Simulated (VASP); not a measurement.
B2P3:

```xyz
5
Lattice="2.3876 -2.6539 0.0000 2.3876 2.6539 0.0000 0.0000 0.0000 5.9341" Properties=species:S:1:pos:R:3 pbc="T T T"
B     0.0000    0.0000    1.8792
B     0.0000    0.0000    4.0550
P     0.0000    0.0000    0.0000
P     1.1938    1.3270    0.0000
P     1.1938   -1.3270    0.0000
```

The cell was generated, and may not be a known phase.

| Item | Value |
| --- | --- |
| Program | VASP 6.6.1 |
| Task | relaxation of cell and atoms |
| Functional | PBE |
| Potentials or basis | VASP PAW PBE potentials, release 64 (B_h, P) |
| Cutoff | 1230 eV |
| k mesh | 6 × 6 × 4 |
| Occupations | gaussian, width 0.1 eV |
| Spin | no spin polarisation |

At the start: pressure 58.9 GPa; volume 15.04 Å³/atom.

Problem. How do energy, volume and symmetry change on relaxing?

Solution. Over 26 steps the energy falls by 2258.0 meV/atom and the volume is 20.65 Å³/atom (+37.3 %); space group Cmmm (No. 65, to 0.1 Å) before and after.

The path:
```csv
step,energy change (eV),largest force (eV/Å),pressure (GPa),volume (Å³)
1,0.0000,3.8094,58.92,75.20
2,-8.2709,0.2192,-10.37,145.19
3,-8.6644,1.7793,-5.55,114.73
4,-8.7369,1.2353,-7.70,123.09
5,-8.7370,1.3670,-7.37,121.18
6,-10.0083,1.3952,0.97,107.62
7,-10.0178,0.9739,-0.04,108.45
8,-10.1780,1.4089,2.01,106.84
9,-10.1816,1.8373,2.37,106.57
10,-10.2540,1.9072,2.22,106.63
11,-10.4554,2.1431,1.78,106.61
12,-10.7693,2.9577,1.04,105.76
13,-10.7888,4.5718,5.65,100.83
14,-10.9555,3.7372,1.12,104.62
15,-11.2219,1.4458,-0.17,105.07
16,-11.2797,0.1928,-0.57,105.29
17,-11.2798,0.2724,-0.58,105.30
18,-11.2836,0.1480,-0.57,105.09
19,-11.2863,0.0639,-0.55,104.71
20,-11.2875,0.0206,-0.35,104.37
21,-11.2885,0.0551,0.00,103.79
22,-11.2885,0.0728,0.09,103.66
23,-11.2892,0.0097,0.10,103.53
24,-11.2894,0.1323,0.12,103.33
25,-11.2898,0.0723,0.09,103.28
26,-11.2899,0.0077,0.06,103.24
```

Final structure:
```
CELL_PARAMETERS angstrom
2.27532 -4.48645 0.00000
2.27532 4.48645 0.00000
0.00000 0.00000 5.05670
ATOMIC_POSITIONS crystal
B 0.00000 0.00000 0.34818
B 0.00000 0.00000 0.65182
P 0.00000 0.00000 0.00000
P 0.00000 0.50000 0.00000
P 0.50000 0.00000 0.00000
```

Caveat: the volume moved by over 15 % at a fixed basis, so the end points are rough; an odd number of electrons without spin polarisation forces a metal; a magnetic or distorted state may lie lower.

Timing: the PBE cell relaxation behind this (5 atoms in its input) took 33 min of wall time on one MPI rank of Intel Xeon 6975P-C (Granite Rapids). The command was `mpirun -np 1 vasp_std > vasp.out`. The host was shared, so the time is rough.
